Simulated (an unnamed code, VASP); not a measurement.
NaMg2Si2 in VASP and in the unnamed code

```
CELL_PARAMETERS angstrom
2.45715 -3.86530 0.00000
2.45715 3.86530 0.00000
0.00000 0.00000 4.56835
ATOMIC_POSITIONS crystal
Na 0.50000 0.50000 0.50000
Mg 0.74132 0.25868 0.00000
Mg 0.25868 0.74132 0.00000
Si 0.50000 0.50000 0.00000
Si 0.00000 0.00000 0.00000
```

Alike in both runs: task relaxation of cell and atoms; functional PBE; k mesh 4 × 4 × 4; occupations gaussian, width 0.1 eV; no spin polarisation.

|  | VASP | unnamed code |
| --- | --- | --- |
| version | VASP 6.6.1 | unnamed code |
| potentials or method | VASP PAW PBE potentials, release 64 (Na_pv, Mg, Si), cutoff 600 eV | scalar-relativistic, plane waves, PAW |
| valence electrons in the cell | 19 | 37 |

The unnamed code gave:

| Item | Value |
| --- | --- |
| gap on the k mesh at the Fermi level, each at its own relaxed structure (eV) | none |
| relaxed volume (Å³/atom) | 33.63 |
| relaxed length of the cell vector where the two differ most in proportion (Å) | 5.785 |

Estimate VASP's values.

gap on the k mesh at the Fermi level, each at its own relaxed structure (eV): none; relaxed volume (Å³/atom): 33.69; relaxed length of the cell vector where the two differ most in proportion (Å): 5.803.

A gap of «none» marks a metal or a gap that the smearing closes. VASP's potentials hold 19 valence electrons a cell and the unnamed code's 37, so a difference there can come from the potentials and not from the codes.

The k mesh is coarse, so the values compare programs but aren't converged. Noted on VASP's run: the volume moved by over 15 %.

Cost of the runs:

|  | VASP | unnamed code |
| --- | --- | --- |
| wall time | not given | 56 s |
| run on | 1 core | 1 thread |
| processor | Intel Xeon Platinum 8375C (Ice Lake) | Arm Neoverse V1 |
| launch command | `mpirun -np 1 vasp_std > vasp.out` | `dft run input.yaml --threads 1 --pin off --max-ram 2560MiB --backend cpu --events-out ev --progress --plain --runs-dir out` |

Each run was timed once on a shared host, so it is rough. The unnamed code's time covers its whole relaxation, of 16 steps. The unnamed code was a development build.
